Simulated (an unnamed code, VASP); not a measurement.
## Two plane-wave programs on CuO

```xyz
4
Lattice="2.8795 0.0000 0.0000 0.0391 2.8793 0.0000 0.0175 0.0172 5.1763" Properties=species:S:1:pos:R:3 pbc="T T T"
Cu    0.0195    1.4396    0.0000
Cu    1.4485    0.0086    2.5882
O     2.8881    0.0177    3.8817
O     0.0479    2.8788    1.2947
```

Alike in both runs: task relaxation of cell and atoms; functional PBE; dispersion D3(BJ); k mesh 9 × 9 × 5; occupations fermi-dirac, width 0.05 eV; no spin polarisation.

```csv
,VASP,unnamed code
version,VASP 6.6.1,unnamed code
potentials or method,"VASP PAW PBE potentials, release 64 (Cu, O)",unnamed-code PAW
plane-wave cutoff (eV),600,420
valence electrons in the cell,34,50
```

The unnamed code gave:

```
gap on the k mesh at the Fermi level, each at its own relaxed structure (eV)  : none
relaxed volume (Å³/atom)                                                      : 10.90
relaxed length of the cell vector where the two differ most in proportion (Å) : 5.141
```

Task: Estimate VASP's values.

Result: gap on the k mesh at the Fermi level, each at its own relaxed structure (eV): none; relaxed volume (Å³/atom): 10.94; relaxed length of the cell vector where the two differ most in proportion (Å): 5.154.

A gap of «none» marks a metal or a gap that the smearing closes. VASP's potentials hold 34 valence electrons a cell and the unnamed code's 50, so a difference there can come from the potentials and not from the codes.

Noted on the unnamed code's run: the plane-wave basis is chosen anew once the cell has moved, so the energies of steps on either side of that aren't comparable.

Cost of the runs:

|  | VASP | unnamed code |
| --- | --- | --- |
| wall time | not given | 56 s |
| run on | 1 core | 2 threads |
| processor | Intel Xeon 6975P-C (Granite Rapids) | Arm Neoverse V1 |
| launch command | `mpirun -np 1 vasp_std > vasp.out` | `dft run input.yaml --threads 2 --pin off --max-ram 5632MiB --backend cpu --events-out ev --progress --plain --runs-dir out` |

Each time is that of a single run on a shared host, so it is rough. The unnamed code's time covers its whole relaxation, of 8 steps. The unnamed code was a development build.
